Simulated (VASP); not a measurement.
Wanted: the native input for a VASP 6.6.1 run.

- Task: single point
- Functional: PBE-based screened hybrid with 15 % exact exchange
- Potentials or basis: VASP PAW PBE potentials, release 64 (Zn, O_h)
- Cutoff: 1000 eV
- k mesh: 4 × 4 × 4
- Occupations: gaussian, width 0.05 eV
- Spin: no spin polarisation
- Dipole correction: no
- Grid for exact exchange (PRECFOCK): Normal
- Share of exact exchange: 0.15
- Further INCAR settings: ALGO = Normal; EDIFF = 1e-06; NBANDS = 26
- Screening parameter: 0.3 1/Å

Crystal: ZnO.

```xyz
4
Lattice="3.2420 0.0000 0.0000 -1.6210 2.8076 0.0000 0.0000 0.0000 5.2276" Properties=species:S:1:pos:R:3 pbc="T T T"
Zn    0.0000    1.8718    0.0076
Zn    1.6210    0.9359    2.6214
O     0.0000    1.8718    1.9899
O     1.6210    0.9359    4.6037
```

The input as run:

POSCAR

```
ZnO
1.0
    3.2419811878      0.0000000000      0.0000000000
   -1.6209905939      2.8076380673      0.0000000000
    0.0000000000      0.0000000000      5.2276401338
Zn O
2 2
Direct
    0.3333333333      0.6666666667      0.0014489149
    0.6666666667      0.3333333333      0.5014489149
    0.3333333333      0.6666666667      0.3806510851
    0.6666666667      0.3333333333      0.8806510851
```

INCAR.step1

```
SYSTEM = ZnO
PREC = Accurate
ENCUT = 1000
EDIFF = 1E-5
ISMEAR = 0
SIGMA = 0.05
LREAL = .False.
LASPH = .True.
NELM = 120
ALGO = Normal
ISIF = 2
LWAVE = .True.
LCHARG = .False.
NBANDS = 26
GGA = PE
GGA_COMPAT = .False.
```

INCAR.step2

```
SYSTEM = ZnO
PREC = Accurate
ENCUT = 1000
EDIFF = 1E-6
ISMEAR = 0
SIGMA = 0.05
LREAL = .False.
LASPH = .True.
NELM = 120
ALGO = Normal
ISIF = 2
LWAVE = .False.
LCHARG = .False.
GGA = PE
LHFCALC = .True.
AEXX = 0.15
HFSCREEN = 0.3
PRECFOCK = Normal
NBANDS = 26
ISTART = 1
GGA_COMPAT = .False.
```

KPOINTS

```
Automatic mesh
0
Gamma
  4 4 4
  0 0 0
```

Potentials or basis: VASP PAW PBE potentials, release 64 (Zn, O_h).

Launch:

```console
$ cat potpaw_PBE.64/Zn/POTCAR potpaw_PBE.64/O_h/POTCAR > POTCAR
$ cp INCAR.step1 INCAR
$ mpirun -np 1 vasp_std > vasp.out
$ cp INCAR.step2 INCAR
$ mpirun -np 1 vasp_std > vasp.out
```

It gave:

```yaml
Pressure: 3.6 GPa
Largest_force: 0.005 eV/Å
Band_gap_on_the_k_mesh: 1.65 eV
```

Caveat: the k points lie up to 0.56 Å⁻¹ apart; the PAW data sets were made with another functional, which shifts forces and pressure a little.

Run time: 2 h on 1 thread of Intel(R) Xeon(R) Platinum 8259CL CPU @ 2.50GHz (Skylake/Cascade Lake), on a shared host, peak memory 0.41 GiB.
